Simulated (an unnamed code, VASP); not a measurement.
# Two plane-wave programs on CCl

```
CELL_PARAMETERS angstrom
2.89495 0.00000 0.00000
-1.44748 2.50710 0.00000
0.00000 0.00000 32.00000
ATOMIC_POSITIONS crystal
C 0.33333 0.66667 0.50790
C 0.66667 0.33333 0.49210
Cl 0.33333 0.66667 0.56260
Cl 0.66667 0.33333 0.43740
```

Alike in both runs: functional PBE; dispersion D3(BJ); k mesh 12 × 12 × 1; occupations gaussian, width 0.02 eV; no spin polarisation.

The unnamed code relaxed the structure, and its values are those at the end. VASP's run is a single point on that final structure, the one shown.

|  | VASP | unnamed code |
| --- | --- | --- |
| version | VASP 6.6.1 | unnamed code |
| potentials or method | VASP PAW PBE potentials, release 64 (C, Cl), cutoff 520 eV | scalar-relativistic, plane waves, PAW |
| valence electrons in the cell | 22 | 22 |

```tsv
	VASP	unnamed code	unnamed code less VASP
gap on the k mesh at the Fermi level (eV)	1.54	1.51	-0.031
least direct gap on the mesh (eV)	1.54	1.51	-0.031
rms of the force components (eV/Å)	0.061	0.001	-0.0602
```
